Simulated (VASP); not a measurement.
Set up this calculation in VASP 6.6.1, as the native input.

| Item | Value |
| --- | --- |
| Task | single point |
| Functional | PBEsol |
| Dispersion | D3(BJ) |
| Potentials or basis | VASP PAW PBE potentials, release 64 (Ba_sv, Cu_sv_GW, S, O) |
| Cutoff | 820 eV |
| k mesh | 6 × 6 × 3 |
| Occupations | fermi-dirac, width 0.1 eV |
| Spin | no spin polarisation |
| Dipole correction | no |
| Further INCAR settings | ALGO = Normal; EDIFF = 1e-06; NBANDS = 38 |

The structure of Ba2CuSO2 lies in POSCAR:

```
Ba2CuSO2
1.0
    4.0477481080      0.0000000000      0.0000000000
    0.0000000000      4.0477481080      0.0000000000
    0.0000000000      0.0000000000      7.4974677331
Ba Cu S O
2 1 1 2
Direct
    0.5000000000      0.5000000000      0.7574590000
    0.5000000000      0.5000000000      0.2425410000
    0.0000000000      0.0000000000      0.5000000000
    0.0000000000      0.0000000000      0.0000000000
    0.0000000000      0.5000000000      0.5000000000
    0.5000000000      0.0000000000      0.5000000000
```

These files were run (other wordings do the same):

INCAR

```
SYSTEM = Ba2CuSO2
PREC = Accurate ; ENCUT = 820
EDIFF = 1E-6 ; ISMEAR = -1
SIGMA = 0.1 ; LREAL = .FALSE.
LASPH = .TRUE. ; NELM = 120
ALGO = Normal ; ISIF = 2
LWAVE = .FALSE. ; LCHARG = .TRUE.
GGA = PS ; IVDW = 12
LELF = .TRUE. ; LVHAR = .TRUE.
NBANDS = 38 ; GGA_COMPAT = .FALSE.
```

KPOINTS

```
regular mesh
0
G
  6 6 3
  0 0 0
```

Potentials or basis: VASP PAW PBE potentials, release 64 (Ba_sv, Cu_sv_GW, S, O).

Launch:

```sh
$ cat potpaw_PBE.64/Ba_sv/POTCAR potpaw_PBE.64/Cu_sv_GW/POTCAR potpaw_PBE.64/S/POTCAR potpaw_PBE.64/O/POTCAR > POTCAR
$ mpirun -np 1 vasp_std > vasp.out
```

Results of the run:

```
Pressure                   : -7.9 GPa
Largest force              : 0.538 eV/Å
Band gap on the k mesh     : zero (an odd number of electrons rules out a gap without spin polarisation)
Dispersion energy per atom : -0.268 eV
```

Caveat: the cell stands under tension; the PAW data sets were made with another functional, which shifts forces and pressure a little; spin-orbit coupling is left out, which moves the levels of the heavy elements; an odd number of electrons without spin polarisation forces a metal; a magnetic or distorted state may lie lower; semilocal functionals often make such compounds metallic where correlation or magnetic order opens a gap, which also shifts bond lengths.

Run time: 7.1 min on 1 thread of Intel(R) Xeon(R) Platinum 8259CL CPU @ 2.50GHz (Skylake/Cascade Lake) (shared host), peak memory 0.49 GiB.
